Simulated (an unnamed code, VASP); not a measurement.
# Ta5AlB2: VASP beside the unnamed code

```
CELL_PARAMETERS angstrom
3.81931 0.00000 0.00000
0.00000 3.81931 0.00000
0.00000 0.00000 8.20575
ATOMIC_POSITIONS crystal
Ta 0.00000 0.50000 0.23769
Ta 0.50000 0.00000 0.23769
Ta 0.00000 0.50000 0.76231
Ta 0.50000 0.00000 0.76231
Ta 0.50000 0.50000 0.50000
Al 0.50000 0.50000 0.00000
B 0.00000 0.00000 0.50000
B 0.00000 0.00000 0.00000
```

Alike in both runs: task single point; functional r2SCAN; k mesh 8 × 8 × 4; occupations gaussian, width 0.1 eV; no spin polarisation.

|  | VASP | unnamed code |
| --- | --- | --- |
| version | VASP 6.6.1 | unnamed code |
| potentials or method | VASP PAW PBE potentials, release 64 (Ta_pv, Al, B) | scalar-relativistic, plane waves, PAW |
| plane-wave cutoff (eV) | 550 | 500 |
| valence electrons in the cell | 64 | 74 |

```csv
,VASP,unnamed code,unnamed code less VASP
gap on the k mesh at the Fermi level (eV),none,none,-
pressure (GPa),-2.2,-2.7,-0.55
"traceless stress, the component that is largest in VASP (GPa)",0.63,0.71,+0.080
rms of the force components (eV/Å),0.007,0.002,-0.0044
```

VASP's potentials were made for PBE, not for r2SCAN. Atom by atom the forces differ by 0.004 eV/Å (rms over components). A gap of «none» marks a metal or a gap that the smearing closes. VASP's potentials hold 64 valence electrons a cell and the unnamed code's 74, so a difference there can come from the potentials and not from the codes.

Neither program's run includes spin-orbit coupling.

Cost of the runs:

- unnamed code: 16 s of wall time on 1 thread of an Intel Xeon 6975P-C (Granite Rapids), started by `dft run input.yaml --threads 1 --pin off --max-ram 2560MiB --backend cpu --events-out ev --progress --plain --runs-dir out`.

Each run was timed once on a shared host, so it is rough. A run may also have computed things that aren't shown. The unnamed code was a development build. These times show the scale of the cost.
